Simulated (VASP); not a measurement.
A run of VASP 6.6.1 is set up as follows.

The input INCAR:

```
SYSTEM = Li2Ag3
PREC = Accurate
ENCUT = 750
EDIFF = 1E-6
ISMEAR = 0
SIGMA = 0.1
LREAL = .False.
LASPH = .True.
NELM = 120
ALGO = Normal
ISIF = 2
LWAVE = .False.
LCHARG = .False.
GGA = PE
NBANDS = 28
GGA_COMPAT = .False.
```

KPOINTS

```
regular mesh
0
Gamma
  8 8 8
  0 0 0
```

POSCAR

```
Li2Ag3
1.0
    4.6056766241      0.0000000000      0.0000000000
    0.0000000000      4.6056766241      0.0000000000
    0.0000000000      0.0000000000      4.6056766241
Li Ag
2 3
Direct
    0.0000000000      0.0000000000      0.0000000000
    0.5000000000      0.5000000000      0.5000000000
    0.5000000000      0.0000000000      0.0000000000
    0.0000000000      0.5000000000      0.0000000000
    0.0000000000      0.0000000000      0.5000000000
```

Potentials or basis: VASP PAW PBE potentials, release 64 (Li_sv, Ag).

Run with:

```bash
$ cat potpaw_PBE.64/Li_sv/POTCAR potpaw_PBE.64/Ag/POTCAR > POTCAR
$ mpirun -np 1 vasp_std > vasp.out
```

Question: Predict the band gap on the k mesh.

Answer: Zero (an odd number of electrons rules out a gap without spin polarisation).

Question: What does it give for the pressure?

Answer: 0.1 GPa.

The PBE single point behind this (5 atoms in its input) needed 94 s of wall time on one MPI rank of Intel Xeon (Emerald Rapids). The host was shared with other jobs.
